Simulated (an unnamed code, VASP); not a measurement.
**Ru in VASP and in the unnamed code**

The input INCAR:

```
SYSTEM = Ru
  ALGO = Fast
  EDIFF = 1E-6
  ENCUT = 520
  GGA = PS
  ISIF = 2
  ISMEAR = 0
  LASPH = .True.
  LCHARG = .False.
  LREAL = .False.
  LWAVE = .False.
  NBANDS = 21
  NELM = 60
  PREC = Accurate
  SIGMA = 0.15
```

KPOINTS

```
k-points
0
Gamma
  18 18 10
  0 0 0
```

POSCAR

```
Ru
1.0
    2.7972721434      0.0000000000      0.0000000000
   -1.3986360717      2.4225087375      0.0000000000
    0.0000000000      0.0000000000      4.2523798378
Ru
2
Direct
    0.3032818421      0.6065636843      0.2500000000
    0.6967181579      0.3934363157      0.7500000000
```

Input for the unnamed code:

```yaml
crystal:
  lattice:
    - [2.7972721434, 0.0, 0.0]
    - [-1.3986360717, 2.4225087375, 0.0]
    - [0.0, 0.0, 4.2523798378]
  atoms:
    - { symbol: Ru, position: [0.3032818421, 0.6065636843, 0.25] }
    - { symbol: Ru, position: [0.6967181579, 0.3934363157, 0.75] }
basis:
  ecutwfc: 420
kpoints:
  mp_grid: { grid: [18, 18, 10] }
hamiltonian:
  xc: pbesol
  pseudopotentials: { kind: paw, paw: { folder: soft_1 } }
scf:
  occupations: { method: gaussian, width: 0.15 }
output:
  forces: true
  stress: true
  eigenvalues: true
```

Change from the starting cell: mode 5 frozen in at -0.140 Å, equal normal strain along x and y +0.0400.

Alike in both runs: task single point; functional PBEsol; k mesh 18 × 18 × 10; occupations gaussian, width 0.15 eV; no spin polarisation.

|  | VASP | unnamed code |
| --- | --- | --- |
| version | VASP 6.6.1 | unnamed code |
| potentials or method | VASP PAW PBE potentials, release 64 (Ru_pv) | scalar-relativistic, plane waves, PAW |
| plane-wave cutoff (eV) | 520 | 420 |
| valence electrons in the cell | 28 | 32 |

The unnamed code gave:

- gap on the k mesh at the Fermi level (eV): none
- pressure (GPa): -18.1
- traceless stress, the component that is largest in VASP (GPa): 12.29
- rms of the force components (eV/Å): 1.142

Problem. What did VASP give for the same quantities?

Solution. gap on the k mesh at the Fermi level (eV): none; pressure (GPa): -18.3; traceless stress, the component that is largest in VASP (GPa): 12.27; rms of the force components (eV/Å): 1.139.

VASP's potentials were made for PBE, not for PBEsol, and the unnamed code warns of the same on its side. Atom by atom the forces differ by 0.004 eV/Å (rms over components). A gap of «none» marks a metal or a gap that the smearing closes. VASP's potentials hold 28 valence electrons a cell and the unnamed code's 32, so a difference there can come from the potentials and not from the codes.

Time and hardware:

|  | VASP | unnamed code |
| --- | --- | --- |
| wall time | not given | 7.2 s |
| run on | 1 core | 1 thread |
| processor | Intel Xeon 6975P-C (Granite Rapids) | Intel Xeon 6975P-C (Granite Rapids) |
| launch command | `mpirun -np 1 vasp_std > vasp.out` | `dft run input.yaml --threads 1 --pin off --max-ram 2048MiB --backend cpu --events-out ev --progress --plain --runs-dir out` |

Each time is that of a single run on a shared host, so it is rough. A time includes anything else that the run computed. The unnamed code was a development build.
